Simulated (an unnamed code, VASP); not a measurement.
# Two plane-wave programs on Mo

```xyz
4
Lattice="2.7279 0.0000 0.0000 -1.3640 2.3624 0.0000 0.0000 0.0000 9.5559" Properties=species:S:1:pos:R:3 pbc="T T T"
Mo    0.0000    0.0000    9.5559
Mo    2.7279    0.0000    4.7779
Mo    0.0000    1.5750    2.3890
Mo    1.3640    0.7875    7.1669
```

Alike in both runs: task single point; functional BLYP; k mesh 14 × 14 × 4; occupations fermi-dirac, width 0.1 eV; no spin polarisation.

|  | VASP | unnamed code |
| --- | --- | --- |
| version | VASP 6.6.1 | unnamed code |
| potentials or method | VASP PAW PBE potentials, release 64 (Mo_sv) | plane waves (420 eV) with PAW, scalar-relativistic |
| plane-wave cutoff (eV) | 520 | 420 |
| valence electrons in the cell | 56 | 56 |

```tsv
	VASP	unnamed code	unnamed code less VASP
pressure (GPa)	22.4	21.4	-1.01
traceless stress, the component that is largest in VASP (GPa)	-2.85	-2.65	+0.203
```

VASP's potentials were made for PBE, not for BLYP. With one functional, cell and mesh, what is left measures potentials, basis and numerics.

Time and hardware:

|  | VASP | unnamed code |
| --- | --- | --- |
| wall time | not given | 4.2 s |
| run on | 1 core | 2 threads |
| processor | Intel Xeon Platinum 8488C (Sapphire Rapids) | Arm Neoverse V1 |
| launch command | `mpirun -np 1 vasp_std > vasp.out` | `dft run input.yaml --threads 2 --pin off --max-ram 5120MiB --backend cpu --events-out ev --progress --plain --runs-dir out` |

Each time is that of a single run on a host shared with other jobs, which can slow it. A run may also have computed things that aren't shown. The unnamed code was a development build.
